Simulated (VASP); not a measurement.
## InAs: single point with LDA

The system is InAs, a slab with vacuum.

```
CELL_PARAMETERS angstrom
4.26177 0.00000 0.00000
0.00000 6.02706 0.00000
0.00000 0.00000 20.26180
ATOMIC_POSITIONS crystal
In 0.25000 0.08848 0.41416
In 0.75000 0.67281 0.50002
In 0.25000 0.08852 0.58582
As 0.75000 0.86859 0.38258
As 0.25000 0.41293 0.49998
As 0.75000 0.86868 0.61744
```

| Quantity | Value |
| --- | --- |
| Program | VASP 6.6.1 |
| Task | single point |
| Functional | LDA |
| Potentials or basis | VASP PAW LDA potentials, release 64 (In_d, As) |
| Cutoff | 520 eV |
| k mesh | 6 × 5 × 1 |
| Occupations | fermi-dirac, width 0.02 eV |
| Spin | no spin polarisation |
| Dipole correction | no |
| Further INCAR settings | ALGO = Normal; EDIFF = 1e-06; NBANDS = 36 |

- Largest force: 0.033 eV/Å
- Band gap on the k mesh: 0.27 eV (least direct gap 0.81 eV)

Forces on the atoms (eV/Å):
```
In   0.000  0.006 -0.003
In   0.000 -0.005 -0.001
In   0.000  0.006  0.003
As   0.000 -0.010 -0.031
As   0.000  0.013  0.001
As   0.000 -0.010  0.031
```

Levels at points of the mesh, in eV from the valence-band top:
| k point | band 23 | band 24 | band 25 | band 26 | band 27 | band 28 | band 29 | band 30 | band 31 | band 32 |
| --- | --- | --- | --- | --- | --- | --- | --- | --- | --- | --- |
| (0.00, 0.00, 0.00) | -1.83 | -1.01 | -0.78 | -0.76 | 0.00 | 0.81 | 1.62 | 2.17 | 2.57 | 3.52 |
| (0.50, 0.00, 0.00) | -1.71 | -1.69 | -1.42 | -1.40 | -0.70 | 0.27 | 1.88 | 2.38 | 2.81 | 3.30 |

It took 9.4 min on 1 thread of Intel Xeon 8259CL, with other jobs on the host, peak memory 0.51 GiB.

Caveat: spin-orbit coupling is left out, which moves the levels of the heavy elements.
